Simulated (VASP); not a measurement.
A run of VASP 6.6.1 is set up as follows.

File INCAR:

```
SYSTEM = In2GaAs3
PREC = Accurate ; ENCUT = 500
EDIFF = 1E-6 ; ISMEAR = 0
SIGMA = 0.1 ; LREAL = .False.
LASPH = .True. ; NELM = 120
ALGO = Normal ; ISIF = 2
LWAVE = .False. ; LCHARG = .False.
GGA = PS ; NBANDS = 66
GGA_COMPAT = .False.
```

KPOINTS

```
regular mesh
0
Gamma
  6 6 6
  0 0 0
```

Contents of POSCAR:

```
In2GaAs3
1.0
   -4.1951850591     -4.1951850591      0.0000000000
   -4.1951850591      4.1951850591      0.0000000000
    2.0975925296      2.0975925296     -8.9585671673
In Ga As
4 2 6
Direct
    0.1628070045      0.5000000000      0.3256140090
    0.6628070045      0.0000000000      0.3256140090
    0.8371929955      0.5000000000      0.6743859910
    0.3371929955      0.0000000000      0.6743859910
    0.5000000000      0.5000000000      0.0000000000
    1.0000000000      0.0000000000      0.0000000000
    1.0000000000      0.2500000000      0.5000000000
    0.5000000000      0.7500000000      0.5000000000
    0.1750183097      0.7500000000      0.8500366193
    0.6750183097      0.2500000000      0.8500366193
    0.8249816904      0.7500000000      0.1499633807
    0.3249816904      0.2500000000      0.1499633807
```

Potentials or basis: VASP PAW PBE potentials, release 64 (In_d, Ga_d, As).

Launch:

```console
$ cat potpaw_PBE.64/In_d/POTCAR potpaw_PBE.64/Ga_d/POTCAR potpaw_PBE.64/As/POTCAR > POTCAR
$ mpirun -np 1 vasp_std > vasp.out
```

(1) What does it give for the band gap on the k mesh?

(2) What does it give for the pressure?

## Answers

(1) zero (filled and empty bands touch).

(2) 0.1 GPa.

Caveat: semilocal functionals underestimate gaps, and a narrow one can read as zero; the PAW data sets were made with another functional, which shifts forces and pressure a little; spin-orbit coupling is left out, which moves the levels of the heavy elements.

Time and hardware: the PBEsol single point behind this (12 atoms in its input) took 19 min (wall time) on one MPI rank of virtual AMD Turin. The host was shared with other jobs, which can slow a run.
